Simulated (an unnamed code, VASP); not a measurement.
One calculation of Ga4AsP3, two programs

The input INCAR:

```
SYSTEM = Ga4AsP3
ALGO = Normal ; EDIFF = 1E-6
ENCUT = 520 ; GGA = PE
ISIF = 2 ; ISMEAR = 0
LASPH = .True. ; LCHARG = .True.
LELF = .True. ; LREAL = .False.
LVHAR = .True. ; LWAVE = .False.
NBANDS = 46 ; NELM = 80
PREC = Accurate ; SIGMA = 0.1
```

Contents of KPOINTS:

```
k-points
0
Gamma
  4 4 2
  0 0 0
```

File POSCAR:

```
Ga4AsP3
1.0
    3.9346742000      0.0000000000      0.0000000000
    0.0000000000      3.9346742000      0.0000000000
    0.0000000000      0.0000000000     11.1296025000
Ga P As
4 3 1
Direct
    0.5000000000      0.0000000000      0.8679640000
    0.0000000000      0.5000000000      0.6225670000
    0.5000000000      0.0000000000      0.3774330000
    0.0000000000      0.5000000000      0.1320360000
    0.0000000000      0.0000000000      0.5000000000
    0.5000000000      0.5000000000      0.2546580000
    0.5000000000      0.5000000000      0.7453420000
    0.0000000000      0.0000000000      0.0000000000
```

Input for the unnamed code:

```yaml
crystal:
  lattice:
    - [3.9346742, 0.0, 0.0]
    - [0.0, 3.9346742, 0.0]
    - [0.0, 0.0, 11.1296025]
  atoms:
    - { symbol: Ga, position: [0.5, 0.0, 0.867964] }
    - { symbol: Ga, position: [0.0, 0.5, 0.622567] }
    - { symbol: Ga, position: [0.5, 0.0, 0.377433] }
    - { symbol: Ga, position: [0.0, 0.5, 0.132036] }
    - { symbol: P, position: [0.0, 0.0, 0.5] }
    - { symbol: P, position: [0.5, 0.5, 0.254658] }
    - { symbol: P, position: [0.5, 0.5, 0.745342] }
    - { symbol: As, position: [0.0, 0.0, 0.0] }
basis:
  ecutwfc: 420
kpoints:
  mp_grid: { grid: [4, 4, 2] }
hamiltonian:
  xc: pbe
scf:
  occupations: { method: gaussian, width: 0.1 }
  lower_state_search: "off"
output:
  forces: true
  stress: true
  eigenvalues: true
```

Alike in both runs: task single point; functional PBE; k mesh 4 × 4 × 2; occupations gaussian, width 0.1 eV; no spin polarisation.

```csv
,VASP,unnamed code
version,VASP 6.6.1,unnamed code
potentials or method,"VASP PAW PBE potentials, release 64 (Ga_d, P, As)","scalar-relativistic, plane waves, PAW"
plane-wave cutoff (eV),520,420
valence electrons in the cell,72,82
```

```csv
,VASP,unnamed code,unnamed code less VASP
gap on the k mesh at the Fermi level (eV),1.16,1.16,+0.002
least direct gap on the mesh (eV),1.16,1.16,+0.002
pressure (GPa),0.1,0.1,-0.05
"traceless stress, the component that is largest in VASP (GPa)",-0.60,-0.60,-0.001
```

VASP's potentials hold 72 valence electrons a cell and the unnamed code's 82, so a difference there can come from the potentials and not from the codes.

Time and hardware:

- unnamed code: 2.7 s of wall time on 4 threads of an Arm Neoverse V2, started by `dft run input.yaml --threads 4 --pin off --max-ram 8192MiB --backend cpu --events-out ev --progress --plain --runs-dir out`.

Each time is that of a single run on a shared host, so it is rough. A time includes anything else that the run computed. The unnamed code was a development build. These times show the scale of the cost.
